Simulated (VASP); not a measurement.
Wanted: the native input for a VASP 6.6.1 run.

```
Task                   : relaxation of cell and atoms
Functional             : PBE
Potentials or basis    : VASP PAW PBE potentials, release 64 (Nb_sv, C)
Cutoff                 : 600 eV
k mesh                 : 6 × 6 × 2
Occupations            : gaussian, width 0.1 eV
Spin                   : no spin polarisation
Dipole correction      : no
Further INCAR settings : ALGO = Normal; EDIFF = 1e-06; IBRION = 2; EDIFFG = -0.04; NSW = 90; ISIF = 3
```

The structure of NbC2 lies in POSCAR:

```
NbC2
1.0
    2.7326104000      0.0000000000      0.0000000000
   -1.3663052000      2.3665100300      0.0000000000
    0.0000000000      0.0000000000     10.6269144000
Nb C
2 4
Direct
    0.3333333300      0.6666666700      0.2500000000
    0.6666666700      0.3333333300      0.7500000000
    0.3333333300      0.6666666700      0.6230000300
    0.6666666700      0.3333333300      0.1230000300
    0.3333333300      0.6666666700      0.8769999700
    0.6666666700      0.3333333300      0.3769999700
```

The cell was generated, and may not be a known phase.

These files were run (other wordings do the same):

INCAR

```
ALGO = Normal
EDIFF = 1E-6
EDIFFG = -0.04
ENCUT = 600
GGA = PE
IBRION = 2
ISIF = 3
ISMEAR = 0
LASPH = True
LCHARG = False
LREAL = False
LWAVE = False
NELM = 60
NSW = 90
PREC = Accurate
SIGMA = 0.1
```

KPOINTS

```
k-points
0
Gamma
  6 6 2
```

Potentials or basis: VASP PAW PBE potentials, release 64 (Nb_sv, C).

Command:

```console
$ cat potpaw_PBE.64/Nb_sv/POTCAR potpaw_PBE.64/C/POTCAR > POTCAR
$ mpirun -np 1 vasp_std > vasp.out
```

It gave:

| Quantity | Value |
| --- | --- |
| Relaxed volume | 11.82 Å³/atom |
| Relaxed cell | a = 3.776 Å, b = 3.776 Å, c = 5.742 Å, α = 90.00°, β = 90.00°, γ = 120.00° |
| Space group after relaxing (to 0.1 Å) | P6_3/mmc (No. 194) |
| Energy gained by relaxing | 1913.1 meV/atom |
| Ionic steps | 24 |
| Pressure after relaxing | -0.2 GPa |
| Largest force after relaxing | 0.031 eV/Å |
| Band gap on the k mesh | zero (bands 21 and 22 overlap by 1.91 eV) |

Caveat: the k points lie up to 0.55 Å⁻¹ apart in the final cell, too coarse for converged energies and pressures of a metal; a cell axis changed by over 15 % at a fixed basis, so the end point is rough.

It took 5.6 min on 1 thread of Intel(R) Xeon(R) 6975P-C (Granite Rapids), on a shared host, peak memory 0.24 GiB.
